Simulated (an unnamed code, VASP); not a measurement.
One calculation of CsCl, two programs

INCAR

```
SYSTEM = CsCl
PREC     = Accurate       ! precision mode
ENCUT    = 500            ! plane-wave cutoff, eV
EDIFF    = 1E-6           ! SCF threshold, eV
ISMEAR   = 0              ! smearing method
SIGMA    = 0.05           ! smearing width, eV
LREAL    = .FALSE.        ! projectors in reciprocal space
LASPH    = .TRUE.         ! aspherical terms in the spheres
NELM     = 120            ! most SCF steps
ALGO     = Normal         ! electronic algorithm
ISIF     = 2              ! what is computed and relaxed
LWAVE    = .FALSE.        ! write WAVECAR
LCHARG   = .TRUE.         ! write CHGCAR
GGA      = PS             ! functional
LELF     = .TRUE.         ! ELF
LVHAR    = .TRUE.       
NBANDS   = 15             ! bands
GGA_COMPAT= .FALSE.
```

File KPOINTS:

```
regular mesh
0
G
  6 6 6
  0 0 0
```

Contents of POSCAR:

```
CsCl
1.0
    1.8572592308      4.6431480770      4.6431480770
    4.6431480770      1.8572592308      4.6431480770
    4.6431480770      4.6431480770      1.8572592308
Cs Cl
1 1
Direct
    0.0000000000      0.0000000000      0.0000000000
    0.5000000000      0.5000000000      0.5000000000
```

Input for the unnamed code:

```yaml
crystal:
  lattice:
    - [1.8572592308, 4.643148077, 4.643148077]
    - [4.643148077, 1.8572592308, 4.643148077]
    - [4.643148077, 4.643148077, 1.8572592308]
  atoms:
    - { symbol: Cs, position: [0.0, 0.0, 0.0] }
    - { symbol: Cl, position: [0.5, 0.5, 0.5] }
basis:
  ecutwfc: 420
kpoints:
  mp_grid: { grid: [6, 6, 6] }
hamiltonian:
  xc: pbesol
scf:
  occupations: { method: gaussian, width: 0.05 }
output:
  forces: true
  stress: true
  eigenvalues: true
```

Alike in both runs: task single point; functional PBEsol; k mesh 6 × 6 × 6; occupations gaussian, width 0.05 eV; no spin polarisation.

|  | VASP | unnamed code |
| --- | --- | --- |
| version | VASP 6.6.1 | unnamed code |
| potentials or method | VASP PAW PBE potentials, release 64 (Cs_sv, Cl), cutoff 500 eV | scalar-relativistic, plane waves, PAW |
| valence electrons in the cell | 16 | 16 |

```csv
,VASP,unnamed code,unnamed code less VASP
gap on the k mesh at the Fermi level (eV),0.67,0.68,+0.015
least direct gap on the mesh (eV),0.67,0.68,+0.015
pressure (GPa),-2.2,-2.2,-0.01
"traceless stress, the component that is largest in VASP (GPa)",-5.90,-5.90,+0.002
```

VASP's potentials were made for PBE, not for PBEsol.

Neither program's run includes spin-orbit coupling.
